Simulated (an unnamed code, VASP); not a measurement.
**AlGaN2 in VASP and in the unnamed code**

```
Al Ga N
1.0
    -3.15050    0.00000    0.00000
     0.00000    5.45683    0.00000
     1.57525   -2.72841   -5.08350
Al Ga N
2 2 4
Direct
  0.00000 0.33333 0.00000
  0.75000 0.41667 0.50000
  0.50000 0.83333 0.00000
  0.25000 0.91667 0.50000
  0.81150 0.14483 0.62300
  0.31150 0.64483 0.62300
  0.56150 0.22817 0.12300
  0.06150 0.72817 0.12300
```

Alike in both runs: task single point; functional LDA; k mesh 6 × 6 × 6; occupations gaussian, width 0.1 eV; no spin polarisation.

```csv
,VASP,unnamed code
version,VASP 6.6.1,unnamed code
potentials or method,"VASP PAW LDA potentials, release 64 (Al, Ga_d, N), cutoff 600 eV","scalar-relativistic, plane waves, PAW"
valence electrons in the cell,52,52
```

The unnamed code gave:

```
gap on the k mesh at the Fermi level (eV) : 2.99
least direct gap on the mesh (eV)         : 2.99
pressure (GPa)                            : -4.9
rms of the force components (eV/Å)        : 0.387
```

Question: What did VASP give for the same quantities?

Answer: gap on the k mesh at the Fermi level (eV): 3.00; least direct gap on the mesh (eV): 3.00; pressure (GPa): -4.2; rms of the force components (eV/Å): 0.403.

The unnamed code warns that its potentials were made for another functional, while VASP's fit it. LDA's correlation is that of Perdew and Zunger in VASP and of Perdew and Wang (1992) in the unnamed code.

Run times:

- unnamed code: 2.2 s of wall time on 8 threads of an AMD EPYC 7R43 (Zen 3), started by `dft run input.yaml --threads 8 --pin off --max-ram 22528MiB --backend cpu --events-out ev --progress --plain --runs-dir out`.

Each time is that of a single run on a host shared with other jobs, which can slow it. A run may also have computed things that aren't shown. The unnamed code was a development build.
